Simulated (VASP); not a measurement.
Te4W:

```
Te W
1.0
    -3.58232    3.58232    3.58232
     3.58232   -3.58232    3.58232
     3.58232    3.58232   -3.58232
Te W
4 1
Direct
  0.61304 0.61304 0.61304
  0.00000 0.00000 0.38696
  0.00000 0.38696 0.00000
  0.38696 0.00000 0.00000
  0.00000 0.00000 0.00000
```

The cell was generated, and may not be a known phase.

* Program: VASP 6.6.1
* Task: relaxation of cell and atoms
* Functional: PBE
* Potentials or basis: VASP PAW PBE potentials, release 64 (Te, W_sv)
* Cutoff: 500 eV
* k mesh: 3 × 3 × 3
* Occupations: gaussian, width 0.2 eV
* Spin: no spin polarisation

At the start: pressure 9.7 GPa; volume 36.78 Å³/atom.

How do energy, volume and symmetry change on relaxing?

Over 5 steps the energy falls by 174.8 meV/atom and the volume is 41.09 Å³/atom (+11.7 %); space group I-43m (No. 217, to 0.1 Å) before and after.

Step by step:
| step | energy change (eV) | largest force (eV/Å) | pressure (GPa) | volume (Å³) |
| --- | --- | --- | --- | --- |
| 1 | 0.0000 | 2.8330 | 9.69 | 183.89 |
| 2 | 0.7708 | 2.2808 | -6.90 | 249.63 |
| 3 | -0.8694 | 0.2133 | -0.47 | 207.32 |
| 4 | -0.8737 | 0.0905 | -0.07 | 205.92 |
| 5 | -0.8740 | 0.0488 | 0.07 | 205.45 |

Final structure:
```
Te W
1.0
    -3.71720    3.71720    3.71720
     3.71720   -3.71720    3.71720
     3.71720    3.71720   -3.71720
Te W
4 1
Cartesian
  2.2450 2.2450 2.2450
  1.4722 1.4722 -1.4722
  1.4722 -1.4722 1.4722
  -1.4722 1.4722 1.4722
  0.0000 0.0000 0.0000
```

Caveat: the k points lie up to 0.40 Å⁻¹ apart in the final cell, too coarse for converged energies and pressures of a metal; the relaxation stopped at a loose force limit of 0.08 eV/Å, so its end isn't a converged minimum.

The PBE cell relaxation behind this (5 atoms in its input) took 4.6 min (wall time) on one MPI rank of Intel Xeon (Emerald Rapids). Command: `mpirun -np 1 vasp_std > vasp.out`. The host was shared with other jobs.
